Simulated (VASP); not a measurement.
CmNiAs, 3 atoms in the cell. It takes space group P-6m2 (No. 187, hexagonal). The conventional cell has a = 4.192 Å, b = 4.192 Å, c = 4.146 Å, α = 90.00°, β = 90.00°, γ = 120.00°. As (site symmetry -6m2) has 3 Ni at 2.42 Å and 6 Cm at 3.19 Å within 3.2 Å. Ni (site symmetry -6m2) has 3 As at 2.42 Å and 6 Cm at 3.19 Å within 3.2 Å. Cm (site symmetry -6m2) has 6 As at 3.19 Å and 6 Ni at 3.19 Å and 8 Cm at 4.15 to 4.19 Å within 4.2 Å. 

```yaml
Program: VASP 6.6.1
Task: single point
Functional: PBEsol
Potentials_or_basis: VASP PAW PBE potentials, release 64 (As, Ni, Cm)
Cutoff: 520 eV
k_mesh: 6 × 6 × 4
Occupations: gaussian, width 0.05 eV
Spin: collinear spin, ferromagnetic start
Starting_moments: "[0.0, 0.8, 7.0] μB"
Dipole_correction: no
Further_INCAR_settings: ALGO = Normal; EDIFF = 1e-06; NBANDS = 28
```

Potentials or basis: VASP PAW PBE potentials, release 64 (As, Ni, Cm).

Command:

```sh
$ cat potpaw_PBE.64/As/POTCAR potpaw_PBE.64/Ni/POTCAR potpaw_PBE.64/Cm/POTCAR > POTCAR
$ mpirun -np 1 vasp_std > vasp.out
```

Hardware: 1 thread of Intel(R) Xeon(R) 6975P-C (Granite Rapids) (shared host).

**Question.** Estimate the wall time of this run.

**Answer.** It took 92 s on 1 thread of Intel(R) Xeon(R) 6975P-C (Granite Rapids), on a shared host, peak memory 0.26 GiB. Counts: scf iterations 46, k points 21.
